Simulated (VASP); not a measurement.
# Sn3GeP (Pm-3m) in VASP: further runs, part 2 of 2

VASP 6.6.1.

**3. Single point, PBE**

This run uses another cell than the first one, of 27.41 Å³/atom.

The input, INCAR:

```
SYSTEM = Sn3GeP
PREC     = Accurate       ! precision mode
ENCUT    = 500            ! plane-wave cutoff, eV
EDIFF    = 1E-6           ! SCF threshold, eV
ISMEAR   = 0              ! smearing method
SIGMA    = 0.2            ! smearing width, eV
LREAL    = .FALSE.        ! projectors in reciprocal space
LASPH    = .TRUE.         ! aspherical terms in the spheres
NELM     = 120            ! most SCF steps
ALGO     = Normal         ! electronic algorithm
ISIF     = 2              ! what is computed and relaxed
LWAVE    = .FALSE.        ! write WAVECAR
LCHARG   = .FALSE.        ! write CHGCAR
GGA      = PE             ! functional
NBANDS   = 38             ! bands
GGA_COMPAT= .FALSE.
```

The input, KPOINTS:

```
regular mesh
0
G
  4 4 4
  0 0 0
```

The input, POSCAR:

```
Sn3GeP
1.0
    5.1556341972      0.0000000000      0.0000000000
    0.0000000000      5.1556341972      0.0000000000
    0.0000000000      0.0000000000      5.1556341972
Sn Ge P
3 1 1
Direct
    0.5000000000      0.0000000000      0.0000000000
    0.0000000000      0.5000000000      0.0000000000
    0.0000000000      0.0000000000      0.5000000000
    0.5000000000      0.5000000000      0.5000000000
    0.0000000000      0.0000000000      0.0000000000
```

Potentials or basis: VASP PAW PBE potentials, release 64 (Sn_d, Ge_d, P).

Run with:

```
> cat potpaw_PBE.64/Sn_d/POTCAR potpaw_PBE.64/Ge_d/POTCAR potpaw_PBE.64/P/POTCAR > POTCAR
> mpirun -np 1 vasp_std > vasp.out
```

OUTCAR:

```text
SYSTEM = Sn3GeP
   PREC = Accurate
   ENCUT = 500
   EDIFF = 1E-6
   ISMEAR = 0
   LREAL = .FALSE.
   LASPH = .TRUE.
   NELM = 120
   ISIF = 2
   GGA = PE

 ion  position               nearest neighbor table
   1  0.500  0.000  0.000-   5 2.58   5 2.58   2 3.65   3 3.65   2 3.65   2 3.65   3 3.65   3 3.65
                             3 3.65   2 3.65
   2  0.000  0.500  0.000-   5 2.58   5 2.58   1 3.65   3 3.65   1 3.65   3 3.65   3 3.65   3 3.65
                             1 3.65   1 3.65
   3  0.000  0.000  0.500-   5 2.58   5 2.58   1 3.65   1 3.65   2 3.65   2 3.65   2 3.65   2 3.65
                             1 3.65   1 3.65
   4  0.500  0.500  0.500-
   5  0.000  0.000  0.000-   1 2.58   2 2.58   3 2.58   3 2.58   2 2.58   1 2.58

  LATTYP: Found a simple cubic cell.
 ALAT       =     5.1556341972

  Lattice vectors:

 A1 = (   5.1556341972,   0.0000000000,   0.0000000000)
 A2 = (   0.0000000000,   5.1556341972,   0.0000000000)
 A3 = (   0.0000000000,   0.0000000000,   5.1556341972)

Analysis of symmetry for initial positions (statically):
=====================================================================
 Subroutine PRICEL returns:
 Original cell was already a primitive cell.

 Routine SETGRP: Setting up the symmetry group for a
 simple cubic supercell.

 Subroutine GETGRP returns: Found 48 space group operations
 (whereof 48 operations were pure point group operations)
 out of a pool of 48 trial point group operations.

The static configuration has the point symmetry O_h .

Analysis of symmetry for dynamics (positions and initial velocities):
=====================================================================
 Subroutine PRICEL returns:
 Original cell was already a primitive cell.

 Routine SETGRP: Setting up the symmetry group for a
 simple cubic supercell.
[... 112 lines left out ...]
   EFERMI_NEDOS =   21; number of points for ismear=-14 and -15
   IALGO  =     38    algorithm
   IMIX   =      4    mixing-type and parameters
     AMIX     =   0.40;   BMIX     =  1.00
     AMIX_MAG =   1.60;   BMIX_MAG =  1.00
  volume/ion in A,a.u.               =      27.41       184.96
  Fermi-wavevector in a.u.,A,eV,Ry     =   1.249979  2.362118 21.258385  1.562447
  Thomas-Fermi vector in A             =   2.383994
   LORBIT       =      0    0 simple, 1 ext, 2 COOP (PROOUT), +10 PAW based schemes
   GGA     = PE    functional components
   LHFCALC =     F    Hartree Fock is set to
   AEXX    =    0.0000 exact exchange contribution
   IVDW    =     0    specifies the selected vdW correction
   LEPSILON=     F    determine dielectric tensor
   LRPA    =     F    only Hartree local field effects (RPA)
 non-spin polarized calculation
 Gauss-broadening in eV      SIGMA  =   0.20
  energy-cutoff  :      500.00
  volume of cell :      137.04
 maximum number of plane-waves:      3514
 NGX is ok and might be reduce to    40
   NGX = 19   NGY = 19   NGZ = 19

 number of electron      60.9999980 magnetization

 Free energy of the ion-electron system (eV)
  ---------------------------------------------------
  ext. energy  EPLUGINS =         0.00000000
  ---------------------------------------------------
  free energy    TOTEN  =       -19.04756009 eV

  energy without entropy =      -18.98401454  energy(sigma->0) =      -19.01578732

 E-fermi :   6.2595     XC(G=0):  -9.7416

 val. band max:        6.2465660236   @ k =   0.5000   0.0000   0.0000
 cond. band min:       6.3007745509   @ k =   0.5000   0.2500   0.2500
 fundamental gap:      0.0542085273
 Fermi energy:         6.2595117463

 k-point     1 :       0.0000    0.0000    0.0000
  band No.  band energies     occupation
      1     -18.4081      2.00000
      2     -18.4081      2.00000
      3     -18.4081      2.00000
      4     -18.4072      2.00000
      5     -18.4072      2.00000
      6     -15.7633      2.00000
[... 399 lines left out ...]
     37       9.3676      0.00000
     38      10.6211      0.00000

------------------------ aborting loop because EDIFF is reached ----------------------------------------

  FORCE on cell =-STRESS in cart. coord.  units (eV):
  Direction    XX          YY          ZZ          XY          YZ          ZX
  --------------------------------------------------------------------------------------
  -------------------------------------------------------------------------------------
  Total        0.2959722      0.2959722      0.2959722      0.0000000     -0.0000000      0.0000000
  in kB        3.4603114      3.4603114      3.4603114      0.0000000     -0.0000000      0.0000000
  external PRESSURE =       3.4603114 kB  Pullay stress =       0.0000000 kB

 VOLUME and BASIS-vectors are now :
 -----------------------------------------------------------------------------
  energy-cutoff  :      500.00
  volume of cell :      137.04
      direct lattice vectors                 reciprocal lattice vectors
     5.155634197  0.000000000  0.000000000     0.193962559  0.000000000  0.000000000
     0.000000000  5.155634197  0.000000000     0.000000000  0.193962559  0.000000000
     0.000000000  0.000000000  5.155634197     0.000000000  0.000000000  0.193962559

 POSITION                                       TOTAL-FORCE (eV/Angst)
 -----------------------------------------------------------------------------------
      2.57782      0.00000      0.00000         0.000000      0.000000      0.000000
      0.00000      2.57782      0.00000         0.000000      0.000000      0.000000
      0.00000      0.00000      2.57782         0.000000      0.000000      0.000000
      2.57782      2.57782      2.57782         0.000000      0.000000      0.000000
      0.00000      0.00000      0.00000         0.000000      0.000000      0.000000
 -----------------------------------------------------------------------------------
    total drift:                               -0.000000      0.000000     -0.000000

  FREE ENERGIE OF THE ION-ELECTRON SYSTEM (eV)
  ---------------------------------------------------
  free  energy   TOTEN  =       -19.0475600910 eV

  energy  without entropy=      -18.9840145432  energy(sigma->0) =      -19.01578732
```

stdout:

```text
POSCAR found type information on POSCAR SnGeP
 POSCAR found :  3 types and       5 ions
 scaLAPACK will be used
 LDA part: xc-table for (Slater+PW92), standard interpolation
 POSCAR, INCAR and KPOINTS ok, starting setup
 FFT: planning ... GRIDC
 FFT: planning ... GRID_SOFT
 FFT: planning ... GRID
 WAVECAR not read
 entering main loop
```

Wall time 74 s (1 thread of Intel Xeon 8481C, shared host); peak memory 0.26 GiB.

What came out:

| Item | Value |
| --- | --- |
| Free energy | -19.0476 eV |
| Pressure | 0.3 GPa |
| Band gap on the k mesh | zero (an odd number of electrons rules out a gap without spin polarisation) |

Levels at points of the mesh, in eV from the Fermi level:
```
           k point  band 26  band 27  band 28  band 29  band 30  band 31  band 32  band 33  band 34  band 35
(0.00, 0.00, 0.00)    -5.81    -5.81    -3.91    -0.80    -0.80    -0.80     1.52     1.52     1.52     3.96
(0.50, 0.00, 0.00)    -5.48    -5.48    -1.53    -1.53    -0.01     0.51     0.83     1.24     1.24     1.59
(0.50, 0.50, 0.00)    -5.19    -1.80    -1.30    -1.30    -0.41    -0.41     0.05     0.71     0.71     1.56
(0.50, 0.50, 0.50)    -3.71    -3.71    -3.71     0.86     0.86     0.86     1.64     1.64     2.90     3.11
```

Caveat: spin-orbit coupling is left out, which moves the levels of the heavy elements.

The gap in the log of VASP goes by the Fermi energy; the results here count the filled bands.